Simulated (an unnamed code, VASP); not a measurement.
## One calculation of Ba, two programs

```xyz
1
Lattice="-2.3789 2.3789 2.3789 2.3789 -2.3789 2.3789 2.3789 2.3789 -2.3789" Properties=species:S:1:pos:R:3 pbc="T T T"
Ba    0.0000    0.0000    0.0000
```

Alike in both runs: task single point; functional LDA; k mesh 9 × 9 × 9; occupations fermi-dirac, width 0.1 eV; no spin polarisation.

|  | VASP | unnamed code |
| --- | --- | --- |
| version | VASP 6.6.1 | unnamed code |
| potentials or method | VASP PAW LDA potentials, release 64 (Ba_sv), cutoff 520 eV | plane waves (600 eV) with PAW, scalar-relativistic |
| valence electrons in the cell | 10 | 10 |

```tsv
	VASP	unnamed code	unnamed code less VASP
pressure (GPa)	0.1	0.0	-0.10
```

LDA's correlation is that of Perdew and Zunger in VASP and of Perdew and Wang (1992) in the unnamed code.

Spin-orbit coupling is off throughout.

Cost of the runs:

|  | VASP | unnamed code |
| --- | --- | --- |
| wall time | not given | 1.2 s |
| run on | 1 core | 2 threads |
| processor | Intel Xeon 8259CL | Arm Neoverse V1 |
| launch command | `mpirun -np 1 vasp_std > vasp.out` | `dft run input.yaml --threads 2 --pin off --max-ram 5120MiB --backend cpu --events-out ev --progress --plain --runs-dir out` |

Each time is that of a single run on a shared host, so it is rough. A run may also have computed things that aren't shown. The unnamed code was a development build. These times show the scale of the cost.
